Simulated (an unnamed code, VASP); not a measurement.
## Si: VASP beside the unnamed code

File INCAR:

```
PREC = Accurate
ENCUT = 520
EDIFF = 1E-6
ISMEAR = 0
SIGMA = 0.15
LREAL = F
LASPH = T
NELM = 100
ALGO = Normal
ISIF = 2
LWAVE = F
LCHARG = T
GGA = PE
IVDW = 12
LELF = T
LVHAR = T
NBANDS = 8
```

KPOINTS

```
Automatic mesh
0
Gamma
  30 30 30
```

Contents of POSCAR:

```
Si
1.0
    0.0000000000      1.9540841847      1.7977574499
    1.9540841847      0.0000000000      1.7977574499
    1.9540841847      1.9540841847      0.0000000000
Si
1
Direct
    0.0000000000      0.0000000000      0.0000000000
```

Input for the unnamed code:

```yaml
crystal:
  lattice:
    - [0.0, 1.9540841847, 1.7977574499]
    - [1.9540841847, 0.0, 1.7977574499]
    - [1.9540841847, 1.9540841847, 0.0]
  atoms:
    - { symbol: Si, position: [0.0, 0.0, 0.0] }
basis:
  ecutwfc: 420
kpoints:
  mp_grid: { grid: [30, 30, 30] }
hamiltonian:
  xc: pbe
  dispersion: d3bj
scf:
  occupations: { method: gaussian, width: 0.15 }
output:
  forces: true
  stress: true
  eigenvalues: true
```

Alike in both runs: task single point; functional PBE; dispersion D3(BJ); k mesh 30 × 30 × 30; occupations gaussian, width 0.15 eV; no spin polarisation.

```csv
,VASP,unnamed code
version,VASP 6.6.1,unnamed code
potentials or method,"VASP PAW PBE potentials, release 64 (Si)","scalar-relativistic, plane waves, PAW"
plane-wave cutoff (eV),520,420
valence electrons in the cell,4,4
```

The unnamed code gave:

| Property | Result |
| --- | --- |
| gap on the k mesh at the Fermi level (eV) | none |
| pressure (GPa) | -0.4 |
| traceless stress, the component that is largest in VASP (GPa) | -1.16 |

What did VASP give for the same quantities?

gap on the k mesh at the Fermi level (eV): none; pressure (GPa): -0.4; traceless stress, the component that is largest in VASP (GPa): -1.17.

A gap of «none» marks a metal or a gap that the smearing closes.

Cost of the runs:

|  | VASP | unnamed code |
| --- | --- | --- |
| wall time | not given | 9.3 s |
| run on | 1 core | 1 thread |
| processor | Intel Xeon 8259CL | Arm Neoverse V2 |
| launch command | `mpirun -np 1 vasp_std > vasp.out` | `dft run input.yaml --threads 1 --pin off --max-ram 2560MiB --backend cpu --events-out ev --progress --plain --runs-dir out` |

Each run was timed once on a shared host, so it is rough. A run may also have computed things that aren't shown. The unnamed code was a development build.
